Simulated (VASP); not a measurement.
Write the native input for VASP 6.6.1 that does the following.

* Task: single point
* Functional: PBE
* Potentials or basis: VASP PAW PBE potentials, release 64 (As, Sb)
* Cutoff: 400 eV
* k mesh: 6 × 6 × 1
* Occupations: gaussian, width 0.01 eV
* Spin: no spin polarisation
* Dipole correction: yes
* Further INCAR settings: ALGO = Normal; EDIFF = 1e-06; NBANDS = 18; NELMDL = -8

The structure of SbAs lies in POSCAR:

```
SbAs
1.0
    4.9129172090      0.0000000000      0.0000000000
    0.0000000000      3.9448011990      0.0000000000
    0.0000000000      0.0000000000     28.6240584356
As Sb
2 2
Direct
    0.0484718665      0.0000000000      0.3737484909
    0.9515281335      0.0000000000      0.2900288013
    0.4159602574      0.5000000000      0.3799557959
    0.5840397426      0.5000000000      0.2838214963
```

These files were run (other wordings do the same):

INCAR

```
PREC = Accurate ; ENCUT = 400
EDIFF = 1E-6 ; ISMEAR = 0
SIGMA = 0.01 ; LREAL = False
LASPH = True ; NELM = 120
ALGO = Normal ; ISIF = 2
LWAVE = False ; LCHARG = False
LDIPOL = True ; IDIPOL = 3
DIPOL = 0.5 0.5 0.332 ; GGA = PE
NBANDS = 18 ; GGA_COMPAT = False
NELMDL = -8
```

KPOINTS

```
Automatic mesh
0
Gamma
  6 6 1
```

Potentials or basis: VASP PAW PBE potentials, release 64 (As, Sb).

Run with:

```sh
$ cat potpaw_PBE.64/As/POTCAR potpaw_PBE.64/Sb/POTCAR > POTCAR
$ mpirun -np 1 vasp_std > vasp.out
```

Results of the run:

```json
{"Largest force": "0.364 eV/Å", "Band gap on the k mesh": "0.70 eV (least direct gap 0.85 eV)"}
```

Caveat: semilocal functionals underestimate gaps, and a narrow one can read as zero; spin-orbit coupling is left out, which moves the levels of the heavy elements.

Wall time 5 min on 1 thread of Intel Xeon 8259CL (shared host), peak memory 0.46 GiB.
